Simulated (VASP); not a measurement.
# AlN (P6_3mc) in VASP: a series of runs

The runs below take AlN through relaxation of shape and atoms at fixed volume, single point, with PBE+D3(BJ).

All numbers are computed with VASP 6.6.1; they aren't measurements. Logs are shortened: lines on timing, memory, paths and dates and some standing lists are left out, and cuts for length are marked.

### Step 1. The cell of the first run

Symmetry: P6_3mc, No. 186, hexagonal system. The conventional cell has a = 3.078 Å, b = 3.078 Å, c = 4.928 Å, α = 90.00°, β = 90.00°, γ = 120.00°. Al (site symmetry 3m) has 4 N at 1.87 to 1.88 Å within 2.5 Å. Within 2.5 Å of N (site symmetry 3m) lie 4 Al at 1.87 to 1.88 Å.

### Step 2. Relaxation of shape and atoms at fixed volume, PBE+D3(BJ) (10.11 Å³/atom)

The input, INCAR:

```
SYSTEM = AlN
ALGO     = Normal         ! electronic algorithm
EDIFF    = 1E-7           ! SCF threshold, eV
EDIFFG   = -0.01          ! ionic threshold
ENCUT    = 600            ! plane-wave cutoff, eV
GGA      = PE             ! functional
GGA_COMPAT= .FALSE.      
IBRION   = 2              ! ionic algorithm
ISIF     = 4              ! what is computed and relaxed
ISMEAR   = 0              ! smearing method
IVDW     = 12             ! dispersion correction
LASPH    = .TRUE.         ! aspherical terms in the spheres
LCHARG   = .FALSE.        ! write CHGCAR
LREAL    = .FALSE.        ! projectors in reciprocal space
LWAVE    = .FALSE.        ! write WAVECAR
NELM     = 120            ! most SCF steps
NELMIN   = 4            
NSW      = 50             ! ionic steps
PREC     = Accurate       ! precision mode
SIGMA    = 0.02           ! smearing width, eV
```

The input, KPOINTS:

```
k-points
0
G
  9 9 6
  0 0 0
```

The input, POSCAR:

```
AlN
1.0
    3.0780189415      0.0000000000      0.0000000000
   -1.5390094708      2.6656425967      0.0000000000
    0.0000000000      0.0000000000      4.9284739007
Al N
2 2
Direct
    0.3333333333      0.6666666667     -0.0009400898
    0.6666666667      0.3333333333      0.4990599102
    0.3333333333      0.6666666667      0.3809400898
    0.6666666667      0.3333333333      0.8809400898
```

Potentials or basis: VASP PAW PBE potentials, release 64 (Al, N).

On the command line:

```console
$ cat potpaw_PBE.64/Al/POTCAR potpaw_PBE.64/N/POTCAR > POTCAR
$ mpirun -np 1 vasp_std > vasp.out
```

OUTCAR:

```text
SYSTEM = AlN
   EDIFF = 1E-7
   EDIFFG = -0.01
   ENCUT = 600
   GGA = PE
   IBRION = 2
   ISIF = 4
   ISMEAR = 0
   IVDW = 12
   LASPH = .TRUE.
   LREAL = .FALSE.
   NELM = 120
   NELMIN = 4
   NSW = 50
   PREC = Accurate
 IVDW          = 12

 ion  position               nearest neighbor table
   1  0.333  0.667  0.999-   4 1.87   4 1.87   4 1.87   3 1.88   2 3.04   2 3.04   2 3.04   2 3.04
                             2 3.04   2 3.04
   2  0.667  0.333  0.499-   3 1.87   3 1.87   3 1.87   4 1.88   1 3.04   1 3.04   1 3.04   1 3.04
                             1 3.04   1 3.04
   3  0.333  0.667  0.381-   2 1.87   2 1.87   2 1.87   1 1.88
   4  0.667  0.333  0.881-   1 1.87   1 1.87   1 1.87   2 1.88

  LATTYP: Found a hexagonal cell.
 ALAT       =     3.0780189415
 C/A-ratio  =     1.6011837465

  Lattice vectors:

 A1 = (   3.0780189415,   0.0000000000,   0.0000000000)
 A2 = (  -1.5390094708,   2.6656425967,   0.0000000000)
 A3 = (   0.0000000000,   0.0000000000,   4.9284739007)

Analysis of symmetry for initial positions (statically):
=====================================================================
 Subroutine PRICEL returns:
 Original cell was already a primitive cell.

 Routine SETGRP: Setting up the symmetry group for a
 hexagonal supercell.

 Subroutine GETGRP returns: Found 12 space group operations
 (whereof  6 operations were pure point group operations)
 out of a pool of 24 trial point group operations.

The static configuration has the point symmetry C_3v.
 The point group associated with its full space group is C_6v.

Analysis of symmetry for dynamics (positions and initial velocities):
=====================================================================
 Subroutine PRICEL returns:
 Original cell was already a primitive cell.

 Routine SETGRP: Setting up the symmetry group for a
 hexagonal supercell.

 Subroutine GETGRP returns: Found 12 space group operations
 (whereof  6 operations were pure point group operations)
 out of a pool of 24 trial point group operations.

The dynamic configuration has the point symmetry C_3v.
 The point group associated with its full space group is C_6v.

 Subroutine INISYM returns: Found 12 space group operations
 (whereof  6 operations are pure point group operations),
 and found     1 'primitive' translations

----------------------------------------------------------------------------------------

                                     Primitive cell

  volume of cell :      40.4376

  direct lattice vectors                    reciprocal lattice vectors
     3.078018941  0.000000000  0.000000000     0.324884291  0.187572033  0.000000000
    -1.539009471  2.665642597  0.000000000     0.000000000  0.375144065  0.000000000
     0.000000000  0.000000000  4.928473901     0.000000000  0.000000000  0.202902566

  length of vectors
     3.078018941  3.078018942  4.928473901     0.375144065  0.375144065  0.202902566

  position of ions in fractional coordinates (direct lattice)
     0.333333333  0.666666667  0.999059910
     0.666666667  0.333333333  0.499059910
     0.333333333  0.666666667  0.380940090
     0.666666667  0.333333333  0.880940090

  ion indices of the primitive-cell ions
   primitive index   ion index
                 1           1
                 2           2
                 3           3
                 4           4

----------------------------------------------------------------------------------------

 KPOINTS: k-points

Automatic generation of k-mesh.
 Grid dimensions read from file:
 generate k-points for:    9    9    6

 Generating k-lattice:

  Cartesian coordinates                     Fractional coordinates (reciprocal lattice)
     0.036098255  0.020841337  0.000000000     0.111111111 -0.000000000  0.000000000
     0.000000000  0.041682674  0.000000000     0.000000000  0.111111111  0.000000000
     0.000000000  0.000000000  0.033817094     0.000000000  0.000000000  0.166666667

  Length of vectors
     0.041682674  0.041682674  0.033817094

  Shift w.r.t. Gamma in fractional coordinates (k-lattice)
     0.000000000  0.000000000  0.000000000

 Subroutine IBZKPT returns following result:
 ===========================================

 Found     48 irreducible k-points:

 Following reciprocal coordinates:
            Coordinates               Weight
  0.000000  0.000000  0.000000      1.000000
  0.111111 -0.000000  0.000000      6.000000
  0.222222 -0.000000  0.000000      6.000000
  0.333333 -0.000000  0.000000      6.000000
  0.444444 -0.000000  0.000000      6.000000
  0.111111  0.111111  0.000000      6.000000
[... 16 lines left out ...]
  0.333333  0.222222  0.166667     24.000000
  0.333333  0.333333  0.166667      4.000000
 [... further k-points ...]
   k-points           NKPTS =     48   k-points in BZ     NKDIM =     48   number of bands    NBANDS=     12
   number of dos      NEDOS =    301   number of ions     NIONS =      4
   total plane-waves  NPLWV =  31360
   dimension x,y,z NGX =    28 NGY =   28 NGZ =   40
   dimension x,y,z NGXF=    56 NGYF=   56 NGZF=   80
   ions per type =               2   2
   NGX,Y,Z   is equivalent  to a cutoff of  15.12, 15.12, 13.49 a.u.
   NGXF,Y,Z  is equivalent  to a cutoff of  30.25, 30.25, 26.99 a.u.
 SYSTEM =  AlN
   PREC   = accura    normal or accurate (medium, high low for compatibility)
   ISTART =      0    job   : 0-new  1-cont  2-samecut
   ICHARG =      2    charge: 1-file 2-atom 10-const
   ISPIN  =      1    spin polarized calculation?
   LNONCOLLINEAR =      F non collinear calculations
   LSORBIT =      F    spin-orbit coupling
   LASPH  =      T    aspherical Exc in radial PAW
   ENCUT  =  600.0 eV  44.10 Ry    6.64 a.u.   6.15  6.15  9.84*2*pi/ulx,y,z
   NELM   =    120;   NELMIN=  4; NELMDL= -5     # of ELM steps
   EDIFF  = 0.1E-06   stopping-criterion for ELM
   LREAL  =      F    real-space projection
   EDIFFG = -.1E-01   stopping-criterion for IOM
   NSW    =     50    number of steps for IOM
   IBRION =      2    ionic relax: 0-MD 1-quasi-New 2-CG
   NFREE  =      1    steps in history (QN), initial steepest desc. (CG)
   ISIF   =      4    stress and relaxation
   ISYM   =      2    0-nonsym 1-usesym 2-fastsym
   POTIM  = 0.5000    time-step for ionic-motion
   TEBEG  =    0.0;   TEEND  =   0.0 temperature during run
   PSTRESS=    0.0 pullay stress
   NELECT =      16.0000    total number of electrons
   NUPDOWN=      -1.0000    fix difference up-down
   EMIN   =  10.00;   EMAX   =-10.00  energy-range for DOS
   EFERMI =   0.00;   METHOD = LEGACY
   ISMEAR =     0;   SIGMA  =   0.02  broadening in eV -4-tet -1-fermi 0-gaus
   EFERMI_NEDOS =   21; number of points for ismear=-14 and -15
   IALGO  =     38    algorithm
   IMIX   =      4    mixing-type and parameters
     AMIX     =   0.40;   BMIX     =  1.00
     AMIX_MAG =   1.60;   BMIX_MAG =  1.00
  volume/ion in A,a.u.               =      10.11        68.22
  Fermi-wavevector in a.u.,A,eV,Ry     =   1.201857  2.271181 19.653087  1.444461
  Thomas-Fermi vector in A             =   2.337655
   LORBIT       =      0    0 simple, 1 ext, 2 COOP (PROOUT), +10 PAW based schemes
   GGA     = PE    functional components
   LHFCALC =     F    Hartree Fock is set to
   AEXX    =    0.0000 exact exchange contribution
   IVDW    =    12    specifies the selected vdW correction
   LEPSILON=     F    determine dielectric tensor
   LRPA    =     F    only Hartree local field effects (RPA)
 conjugate gradient relaxation of ions
 non-spin polarized calculation
 Gauss-broadening in eV      SIGMA  =   0.02
  energy-cutoff  :      600.00
  volume of cell :       40.44
 maximum number of plane-waves:      1387
 NGX is ok and might be reduce to    28

--------------------------------------- Ionic step        1  -------------------------------------------

 number of electron      16.0000000 magnetization

 Free energy of the ion-electron system (eV)
  ---------------------------------------------------
  ext. energy  EPLUGINS =         0.00000000
  ---------------------------------------------------
  free energy    TOTEN  =       -29.71518356 eV

  energy without entropy =      -29.71518356  energy(sigma->0) =      -29.71518356

------------------------ aborting loop because EDIFF is reached ----------------------------------------

 Edisp (eV)   -1.11074

 E8    (eV) :    -0.4339

  FORCE on cell =-STRESS in cart. coord.  units (eV):
  Direction    XX          YY          ZZ          XY          YZ          ZX
  --------------------------------------------------------------------------------------
  -------------------------------------------------------------------------------------
  Total       1.57983     1.57983     1.47736    -0.00000    -0.00000    -0.00000
  in kB      62.59425    62.59425    58.53434    -0.00000    -0.00000    -0.00000
  external pressure =       61.24 kB  Pullay stress =        0.00 kB
[... 149 lines left out ...]
  energy  without entropy=      -30.8260083941  energy(sigma->0) =      -30.82600839

--------------------------------------- Ionic step        5  -------------------------------------------

 number of electron      16.0000000 magnetization

 Free energy of the ion-electron system (eV)
  ---------------------------------------------------
  ext. energy  EPLUGINS =         0.00000000
  ---------------------------------------------------
  free energy    TOTEN  =       -29.71530508 eV

  energy without entropy =      -29.71530508  energy(sigma->0) =      -29.71530508

 E-fermi :   6.6351     XC(G=0): -11.0524

 val. band max:        6.4911983695   @ k =   0.0000   0.0000   0.0000
 cond. band min:      10.9685732515   @ k =   0.0000   0.0000   0.0000
 fundamental gap:      4.4773748820
 Fermi energy:         6.6350998031

 k-point     1 :       0.0000    0.0000    0.0000
  band No.  band energies     occupation
      1      -8.9170      2.00000
      2      -6.6589      2.00000
      3       0.3385      2.00000
      4       5.5745      2.00000
      5       5.5745      2.00000
      6       6.2388      2.00000
      7       6.2388      2.00000
      8       6.4912      2.00000
      9      10.9686      0.00000
     10      13.3956      0.00000
     11      17.3704      0.00000
     12      17.8337      0.00000
[... 331 lines left out ...]
 k-point    24 :       0.3333    0.3333    0.1667
  band No.  band energies     occupation
      1      -6.2918      2.00000
      2      -6.2918      2.00000
      3       1.6197      2.00000
      4       2.2292      2.00000
      5       2.2292      2.00000
      6       3.6984      2.00000
      7       4.5700      2.00000
      8       4.5700      2.00000
      9      11.9724      0.00000
     10      14.9086      0.00000
     11      15.7966      0.00000
     12      15.7966      0.00000

 [... further k-points ...]

------------------------ aborting loop because EDIFF is reached ----------------------------------------

 Edisp (eV)   -1.11073

 E8    (eV) :    -0.4339

  FORCE on cell =-STRESS in cart. coord.  units (eV):
  Direction    XX          YY          ZZ          XY          YZ          ZX
  --------------------------------------------------------------------------------------
  -------------------------------------------------------------------------------------
  Total       1.52972     1.52972     1.54531    -0.00000    -0.00000     0.00000
  in kB      60.60898    60.60898    61.22665    -0.00000    -0.00000     0.00000
  external pressure =       60.81 kB  Pullay stress =        0.00 kB
[... 19 lines left out ...]
  FREE ENERGIE OF THE ION-ELECTRON SYSTEM (eV)
  ---------------------------------------------------
  free  energy   TOTEN  =       -30.8260314500 eV

  energy  without entropy=      -30.8260314500  energy(sigma->0) =      -30.82603145

 reached required accuracy - stopping structural energy minimisation
```

Wall time 61 s (1 thread of Intel Xeon 8481C, shared host); peak memory 0.2 GiB.

What came out:

```
Free energy                : -30.8260 eV
Energy gained by relaxing  : 0.0 meV/atom
Ionic steps                : 5
Pressure after relaxing    : 6.1 GPa
Band gap on the k mesh     : 4.48 eV
Dispersion energy per atom : -0.278 eV
```

Step by step:
| step | energy change (eV) | largest force (eV/Å) | pressure (GPa) | volume (Å³) |
| --- | --- | --- | --- | --- |
| 1 | 0.0000 | 0.0125 | 6.12 | 40.44 |
| 2 | -0.0001 | 0.0133 | 6.10 | 40.44 |
| 3 | -0.0001 | 0.0140 | 6.09 | 40.44 |
| 4 | -0.0001 | 0.0172 | 6.08 | 40.44 |
| 5 | -0.0001 | 0.0008 | 6.08 | 40.44 |

Final structure:
```xyz
4
Lattice="3.0803 0.0000 0.0000 -1.5402 2.6676 0.0000 0.0000 0.0000 4.9211" Properties=species:S:1:pos:R:3 pbc="T T T"
Al    0.0000    1.7784    4.9149
Al    1.5402    0.8892    2.4544
N     0.0000    1.7784    1.8762
N     1.5402    0.8892    4.3368
```

Levels at points of the mesh, in eV from the valence-band top:
```csv
k point,band 4,band 5,band 6,band 7,band 8,band 9,band 10,band 11,band 12
"(0.00, 0.00, 0.00)",-0.92,-0.92,-0.25,-0.25,0.00,4.48,6.90,10.88,11.34
"(0.00, 0.00, 0.50)",-3.39,-0.59,-0.59,-0.59,-0.59,6.73,6.73,10.58,10.58
```

### Step 3. Single point, PBE+D3(BJ) (9.48 Å³/atom)

This run uses another cell than the first one, of 9.48 Å³/atom.

The input, INCAR:

```
PREC = Accurate ; ENCUT = 600
EDIFF = 1E-6 ; ISMEAR = 0
SIGMA = 0.02 ; LREAL = False
LASPH = True ; NELM = 120
ALGO = Normal ; ISIF = 2
LWAVE = False ; LCHARG = False
GGA = PE ; IVDW = 12
NBANDS = 16 ; GGA_COMPAT = False
```

The input, KPOINTS:

```
regular mesh
0
Gamma
  9 9 6
```

The input, POSCAR:

```
AlN
1.0
    3.0221307508      0.0000000000      0.0000000000
   -1.5110653754      2.6172420037      0.0000000000
    0.0000000000      0.0000000000      4.7962100569
Al N
2 2
Direct
    0.3333333333      0.6666666667     -0.0022569544
    0.6666666667      0.3333333333      0.4977430456
    0.3333333333      0.6666666667      0.3822569544
    0.6666666667      0.3333333333      0.8822569544
```

Potentials or basis: VASP PAW PBE potentials, release 64 (Al, N).

On the command line:

```console
$ cat potpaw_PBE.64/Al/POTCAR potpaw_PBE.64/N/POTCAR > POTCAR
$ mpirun -np 1 vasp_std > vasp.out
```

Run time: 17 s. Hardware: 1 thread of Intel Xeon 8481C, shared host; peak memory 0.18 GiB.

Results (log left out):

| Property | Result |
| --- | --- |
| Free energy | -30.6073 eV |
| Pressure | 22.3 GPa |
| Band gap on the k mesh | 5.01 eV |
| Dispersion energy per atom | -0.297 eV |

Stress tensor (GPa, compression positive):
```
22.28  0.00  0.00
 0.00 22.28  0.00
 0.00  0.00 22.35
```

Levels at points of the mesh, in eV from the valence-band top:
| k point | band 4 | band 5 | band 6 | band 7 | band 8 | band 9 | band 10 | band 11 | band 12 | band 13 |
| --- | --- | --- | --- | --- | --- | --- | --- | --- | --- | --- |
| (0.00, 0.00, 0.00) | -1.05 | -1.05 | -0.35 | -0.35 | 0.00 | 5.01 | 7.37 | 11.42 | 11.68 | 11.68 |
| (0.00, 0.00, 0.50) | -3.51 | -0.71 | -0.71 | -0.71 | -0.71 | 7.23 | 7.23 | 11.10 | 11.10 | 12.02 |

Caveat: the cell stands under pressure. A k mesh can miss the band edges.

### Step 4. Single point, PBE+D3(BJ) (11.05 Å³/atom)

This run uses another cell than the first one, of 11.05 Å³/atom.

The input, INCAR:

```
ALGO = Normal ; EDIFF = 1E-6
ENCUT = 600 ; GGA = PE
GGA_COMPAT = False ; ISIF = 2
ISMEAR = 0 ; IVDW = 12
LASPH = True ; LCHARG = True
LELF = True ; LREAL = False
LVHAR = True ; LWAVE = False
NBANDS = 16 ; NELM = 120
PREC = Accurate ; SIGMA = 0.02
```

The input, KPOINTS:

```
k-points
0
Gamma
  9 9 6
```

The input, POSCAR:

```
AlN
1.0
    3.1669491684      0.0000000000      0.0000000000
   -1.5834745842      2.7426584324      0.0000000000
    0.0000000000      0.0000000000      5.0875299948
Al N
2 2
Direct
    0.3333333333      0.6666666667     -0.0005614209
    0.6666666667      0.3333333333      0.4994385791
    0.3333333333      0.6666666667      0.3805614209
    0.6666666667      0.3333333333      0.8805614209
```

On the command line:

```console
$ cat potpaw_PBE.64/Al/POTCAR potpaw_PBE.64/N/POTCAR > POTCAR
$ mpirun -np 1 vasp_std > vasp.out
```

Wall time 29 s (1 thread of Intel Xeon 8481C, shared host); peak memory 0.2 GiB.

The run converged. Its results:

```yaml
Free_energy: -30.7607 eV
Pressure: -10.8 GPa
Largest_force: 0.009 eV/Å
Band_gap_on_the_k_mesh: 3.73 eV
Dispersion_energy_per_atom: -0.253 eV
```

Forces on the atoms (eV/Å):
```
Al   0.000  0.000  0.009
Al   0.000  0.000  0.009
N    0.000  0.000 -0.009
N    0.000  0.000 -0.009
```

Levels at points of the mesh, in eV from the valence-band top:
```
           k point  band 5  band 6  band 7  band 8  band 9  band 10  band 11  band 12
(0.00, 0.00, 0.00)   -0.81   -0.18   -0.18    0.00    3.73     6.22    10.16    10.79
(0.00, 0.00, 0.50)   -0.50   -0.50   -0.50   -0.50    6.01     6.01     9.87     9.87
```

Caveat: the cell stands under tension.

### Step 5. Summary

| task | cell | gap on the mesh (eV) | pressure (GPa) |
| --- | --- | --- | --- |
| relaxation of shape and atoms at fixed volume | relaxed from a = 3.078, b = 3.078, c = 4.928 Å, angles 90.0, 90.0, 120.0°, 4 atoms, atomic positions A | 4.48 | 6.1 |
| single point | a = 3.022, b = 3.022, c = 4.796 Å, angles 90.0, 90.0, 120.0°, 4 atoms, atomic positions B | 5.01 | 22.3 |
| single point | a = 3.167, b = 3.167, c = 5.088 Å, angles 90.0, 90.0, 120.0°, 4 atoms, atomic positions C | 3.73 | -10.8 |

Alike in all rows: level PBE+D3(BJ); potentials or basis VASP PAW PBE potentials, release 64 (Al, N); no spin polarisation; k mesh 9 × 9 × 6; cutoff (eV) 600; smearing gaussian 0.02 eV.

Caveats: the cell stands under pressure (at least some runs); the cell stands under tension (at least some runs).

Absolute energies hang on the potentials; compare differences alone.
